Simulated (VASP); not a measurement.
# Be7S (Im-3m) in VASP: relaxation of cell and atoms with PBE

Aim: the relaxation of cell and atoms of Be7S with PBE.

Everything below comes from runs of VASP 6.6.1. Logs are shortened: lines on timing, memory, paths and dates and some standing lists are left out, and cuts for length are marked.

**1. The cell of the first run**

It takes space group Im-3m (No. 229, cubic). Conventional cell: a = 5.200 Å, b = 5.200 Å, c = 5.200 Å, α = 90.00°, β = 90.00°, γ = 90.00°. Within 3.0 Å of Be (site symmetry 4/mmm) lie 12 Be at 2.25 to 2.60 Å and 2 S at 2.60 Å. Within 3.0 Å of Be (site symmetry -3m) lie 12 Be at 2.25 to 2.60 Å and 2 S at 2.25 Å. S (site symmetry m-3m) has 14 Be at 2.25 to 2.60 Å within 3.0 Å.

**2. Relaxation of cell and atoms, PBE**

File INCAR:

```
SYSTEM = Be7S
ALGO = Normal
EDIFF = 1E-7
EDIFFG = -0.08
ENCUT = 600
GGA = PE
GGA_COMPAT = .FALSE.
IBRION = 2
ISIF = 3
ISMEAR = 0
LASPH = .TRUE.
LCHARG = .FALSE.
LREAL = .FALSE.
LWAVE = .FALSE.
NELM = 120
NELMIN = 4
NSW = 36
PREC = Accurate
SIGMA = 0.2
```

File KPOINTS:

```
k-points
0
G
  4 4 4
  0 0 0
```

File POSCAR:

```
Be7S
1.0
   -2.6000000000      2.6000000000      2.6000000000
    2.6000000000     -2.6000000000      2.6000000000
    2.6000000000      2.6000000000     -2.6000000000
Be S
7 1
Direct
    0.0000000000      0.5000000000      0.5000000000
    0.5000000000      0.5000000000      0.5000000000
    0.5000000000      0.0000000000      0.0000000000
    0.5000000000      0.5000000000      0.0000000000
    0.5000000000      0.0000000000      0.5000000000
    0.0000000000      0.5000000000      0.0000000000
    0.0000000000      0.0000000000      0.5000000000
    0.0000000000      0.0000000000      0.0000000000
```

Potentials or basis: VASP PAW PBE potentials, release 64 (Be, S).

The run is started by

```bash
$ cat potpaw_PBE.64/Be/POTCAR potpaw_PBE.64/S/POTCAR > POTCAR
$ mpirun -np 1 vasp_std > vasp.out
```

OUTCAR:

```text
SYSTEM = Be7S
   EDIFF = 1E-7
   EDIFFG = -0.08
   ENCUT = 600
   GGA = PE
   IBRION = 2
   ISIF = 3
   ISMEAR = 0
   LASPH = .TRUE.
   LREAL = .FALSE.
   NELM = 120
   NELMIN = 4
   NSW = 36
   PREC = Accurate

 ion  position               nearest neighbor table
   1  0.000  0.500  0.500-   2 2.25   3 2.25   6 2.25   7 2.25   6 2.25   7 2.25   2 2.25   3 2.25

   2  0.500  0.500  0.500-   1 2.25   4 2.25   5 2.25   8 2.25   4 2.25   5 2.25   1 2.25   8 2.25

   3  0.500  0.000  0.000-   1 2.25   4 2.25   5 2.25   8 2.25   5 2.25   4 2.25   8 2.25   1 2.25
[... 7 lines left out ...]
   7  0.000  0.000  0.500-   1 2.25   4 2.25   5 2.25   8 2.25   8 2.25   1 2.25   5 2.25   4 2.25

   8  0.000  0.000  0.000-   2 2.25   3 2.25   6 2.25   7 2.25   7 2.25   6 2.25   3 2.25   2 2.25

  LATTYP: Found a body centered cubic cell.
 ALAT       =     5.2000000000

  Lattice vectors:

 A1 = (  -2.6000000000,   2.6000000000,   2.6000000000)
 A2 = (   2.6000000000,  -2.6000000000,   2.6000000000)
 A3 = (   2.6000000000,   2.6000000000,  -2.6000000000)

Analysis of symmetry for initial positions (statically):
=====================================================================
 Subroutine PRICEL returns:
 Original cell was already a primitive cell.

 Routine SETGRP: Setting up the symmetry group for a
 body centered cubic supercell.

 Subroutine GETGRP returns: Found 48 space group operations
 (whereof 48 operations were pure point group operations)
 out of a pool of 48 trial point group operations.

The static configuration has the point symmetry O_h .

Analysis of symmetry for dynamics (positions and initial velocities):
=====================================================================
 Subroutine PRICEL returns:
 Original cell was already a primitive cell.

 Routine SETGRP: Setting up the symmetry group for a
 body centered cubic supercell.

 Subroutine GETGRP returns: Found 48 space group operations
 (whereof 48 operations were pure point group operations)
 out of a pool of 48 trial point group operations.

The dynamic configuration has the point symmetry O_h .

 Subroutine INISYM returns: Found 48 space group operations
 (whereof 48 operations are pure point group operations),
 and found     1 'primitive' translations

----------------------------------------------------------------------------------------

                                     Primitive cell

  volume of cell :      70.3040

  direct lattice vectors                    reciprocal lattice vectors
    -2.600000000  2.600000000  2.600000000     0.000000000  0.192307692  0.192307692
     2.600000000 -2.600000000  2.600000000     0.192307692  0.000000000  0.192307692
     2.600000000  2.600000000 -2.600000000     0.192307692  0.192307692  0.000000000

  length of vectors
     4.503332100  4.503332100  4.503332100     0.271964147  0.271964147  0.271964147

  position of ions in fractional coordinates (direct lattice)
     0.000000000  0.500000000  0.500000000
     0.500000000  0.500000000  0.500000000
     0.500000000  0.000000000  0.000000000
     0.500000000  0.500000000  0.000000000
     0.500000000  0.000000000  0.500000000
     0.000000000  0.500000000  0.000000000
     0.000000000  0.000000000  0.500000000
     0.000000000  0.000000000  0.000000000

  ion indices of the primitive-cell ions
   primitive index   ion index
                 1           1
                 2           2
                 3           3
                 4           4
                 5           5
                 6           6
                 7           7
                 8           8

[... 80 lines left out ...]
   LHFCALC =     F    Hartree Fock is set to
   AEXX    =    0.0000 exact exchange contribution
   IVDW    =     0    specifies the selected vdW correction
   LEPSILON=     F    determine dielectric tensor
   LRPA    =     F    only Hartree local field effects (RPA)
 conjugate gradient relaxation of ions
 non-spin polarized calculation
 Gauss-broadening in eV      SIGMA  =   0.20
  energy-cutoff  :      600.00
  volume of cell :       70.30
 maximum number of plane-waves:      2382
   NGX = 17   NGY = 17   NGZ = 17

--------------------------------------- Ionic step        1  -------------------------------------------

 number of electron      20.0000000 magnetization

 Free energy of the ion-electron system (eV)
  ---------------------------------------------------
  ext. energy  EPLUGINS =         0.00000000
  ---------------------------------------------------
  free energy    TOTEN  =       -26.32381749 eV

  energy without entropy =      -26.24601151  energy(sigma->0) =      -26.28491450

------------------------ aborting loop because EDIFF is reached ----------------------------------------

  FORCE on cell =-STRESS in cart. coord.  units (eV):
  Direction    XX          YY          ZZ          XY          YZ          ZX
  --------------------------------------------------------------------------------------
  -------------------------------------------------------------------------------------
  Total        2.3733572      2.3733572      2.3733572      0.0000000      0.0000000      0.0000000
  in kB       54.0870948     54.0870948     54.0870948      0.0000000      0.0000000      0.0000000
  external PRESSURE =      54.0870948 kB  Pullay stress =       0.0000000 kB

 VOLUME and BASIS-vectors are now :
 -----------------------------------------------------------------------------
  energy-cutoff  :      600.00
  volume of cell :       70.30
      direct lattice vectors                 reciprocal lattice vectors
    -2.600000000  2.600000000  2.600000000     0.000000000  0.192307692  0.192307692
     2.600000000 -2.600000000  2.600000000     0.192307692  0.000000000  0.192307692
     2.600000000  2.600000000 -2.600000000     0.192307692  0.192307692  0.000000000

 POSITION                                       TOTAL-FORCE (eV/Angst)
 -----------------------------------------------------------------------------------
      2.60000      0.00000      0.00000        -0.000000     -0.000000     -0.000000
      1.30000      1.30000      1.30000        -0.000000      0.000000     -0.000000
     -1.30000      1.30000      1.30000        -0.000000      0.000000     -0.000000
      0.00000      0.00000      2.60000         0.000000     -0.000000      0.000000
      0.00000      2.60000      0.00000         0.000000      0.000000     -0.000000
      1.30000     -1.30000      1.30000         0.000000     -0.000000      0.000000
      1.30000      1.30000     -1.30000        -0.000000      0.000000     -0.000000
      0.00000      0.00000      0.00000        -0.000000     -0.000000      0.000000
 -----------------------------------------------------------------------------------
    total drift:                                0.000000     -0.000000     -0.000000

  FREE ENERGIE OF THE ION-ELECTRON SYSTEM (eV)
  ---------------------------------------------------
  free  energy   TOTEN  =       -26.3238174908 eV

  energy  without entropy=      -26.2460115070  energy(sigma->0) =      -26.28491450

--------------------------------------- Ionic step        2  -------------------------------------------

 number of electron      20.0000001 magnetization

 Free energy of the ion-electron system (eV)
  ---------------------------------------------------
  ext. energy  EPLUGINS =         0.00000000
  ---------------------------------------------------
  free energy    TOTEN  =       -26.38294768 eV

  energy without entropy =      -26.30844285  energy(sigma->0) =      -26.34569526

 E-fermi :   8.0184     XC(G=0): -10.6346

 val. band max:        7.9739852993   @ k =   0.2500   0.2500   0.0000
 cond. band min:       8.2654544979   @ k =   0.5000   0.5000   0.2500
 fundamental gap:      0.2914691986
 Fermi energy:         8.0183797681

 k-point     1 :       0.0000    0.0000    0.0000
  band No.  band energies     occupation
      1      -8.5938      2.00000
      2       0.0045      2.00000
      3       0.0045      2.00000
      4       0.0045      2.00000
      5       0.2129      2.00000
      6       3.4186      2.00000
      7       3.4186      2.00000
      8       3.4186      2.00000
      9       7.0917      2.00000
     10       7.0917      2.00000
     11       7.0917      2.00000
     12       7.5384      1.99931
     13       7.5384      1.99931
     14       9.9830      0.00000
[... 113 lines left out ...]
      2      -1.0216      2.00000
      3      -1.0216      2.00000
      4      -1.0216      2.00000
      5       0.7146      2.00000
      6       0.7146      2.00000
      7       6.1568      2.00000
      8       6.1568      2.00000
      9       6.1568      2.00000
     10       7.6846      1.98173
     11       7.6846      1.98173
     12       7.6846      1.98173
     13       9.4210      0.00000
     14      13.0862      0.00000
     15      13.0862      0.00000

------------------------ aborting loop because EDIFF is reached ----------------------------------------

  FORCE on cell =-STRESS in cart. coord.  units (eV):
  Direction    XX          YY          ZZ          XY          YZ          ZX
  --------------------------------------------------------------------------------------
  -------------------------------------------------------------------------------------
  Total        0.4309063      0.4309063      0.4309063      0.0000000     -0.0000000      0.0000000
  in kB        9.4101923      9.4101923      9.4101923      0.0000000     -0.0000000      0.0000000
  external PRESSURE =       9.4101923 kB  Pullay stress =       0.0000000 kB

 VOLUME and BASIS-vectors are now :
 -----------------------------------------------------------------------------
  energy-cutoff  :      600.00
  volume of cell :       73.37
      direct lattice vectors                 reciprocal lattice vectors
    -2.637211542  2.637211542  2.637211542     0.000000000  0.189594195  0.189594195
     2.637211542 -2.637211542  2.637211542     0.189594195  0.000000000  0.189594195
     2.637211542  2.637211542 -2.637211542     0.189594195  0.189594195  0.000000000

 POSITION                                       TOTAL-FORCE (eV/Angst)
 -----------------------------------------------------------------------------------
      0.00000      2.63721      2.63721         0.000000      0.000000     -0.000000
      1.31861      1.31861      1.31861         0.000000      0.000000     -0.000000
      3.95582      1.31861      1.31861         0.000000      0.000000     -0.000000
      2.63721      2.63721      0.00000         0.000000      0.000000     -0.000000
      0.00000      2.63721      0.00000         0.000000      0.000000     -0.000000
      1.31861      3.95582      1.31861         0.000000      0.000000     -0.000000
      1.31861      1.31861      3.95582         0.000000      0.000000     -0.000000
      0.00000      5.27442      0.00000        -0.000000     -0.000000      0.000000
 -----------------------------------------------------------------------------------
    total drift:                                0.000000      0.000000     -0.000000

  FREE ENERGIE OF THE ION-ELECTRON SYSTEM (eV)
  ---------------------------------------------------
  free  energy   TOTEN  =       -26.3829476753 eV

  energy  without entropy=      -26.3084428488  energy(sigma->0) =      -26.34569526

 reached required accuracy - stopping structural energy minimisation
```

Run time: 18 s. Hardware: 1 thread of Intel Xeon 8481C, shared host; peak memory 0.2 GiB.

What came out:

```
Free energy                           : -26.3829 eV
Relaxed volume                        : 9.17 Å³/atom
Relaxed cell                          : a = 4.568 Å, b = 4.568 Å, c = 4.568 Å, α = 109.47°, β = 109.47°, γ = 109.47°
Space group after relaxing (to 0.1 Å) : Im-3m (No. 229)
Energy gained by relaxing             : 7.4 meV/atom
Ionic steps                           : 2
Pressure after relaxing               : 0.9 GPa
Band gap on the k mesh                : zero (bands 10 and 11 overlap by 1.17 eV)
```

The path:
| step | energy change (eV) | largest force (eV/Å) | pressure (GPa) | volume (Å³) |
| --- | --- | --- | --- | --- |
| 1 | 0.0000 | 0.0000 | 5.41 | 70.30 |
| 2 | -0.0591 | 0.0000 | 0.94 | 73.37 |

Final structure:
```
CELL_PARAMETERS angstrom
-2.63721 2.63721 2.63721
2.63721 -2.63721 2.63721
2.63721 2.63721 -2.63721
ATOMIC_POSITIONS crystal
Be 0.00000 0.50000 0.50000
Be 0.50000 0.50000 0.50000
Be 0.50000 0.00000 0.00000
Be 0.50000 0.50000 0.00000
Be 0.50000 0.00000 0.50000
Be 0.00000 0.50000 0.00000
Be 0.00000 0.00000 0.50000
S 0.00000 0.00000 0.00000
```

Caveat: the k points lie up to 0.42 Å⁻¹ apart in the final cell, too coarse for converged energies and pressures of a metal.

The gap in the log of VASP goes by the Fermi energy; the results here count the filled bands.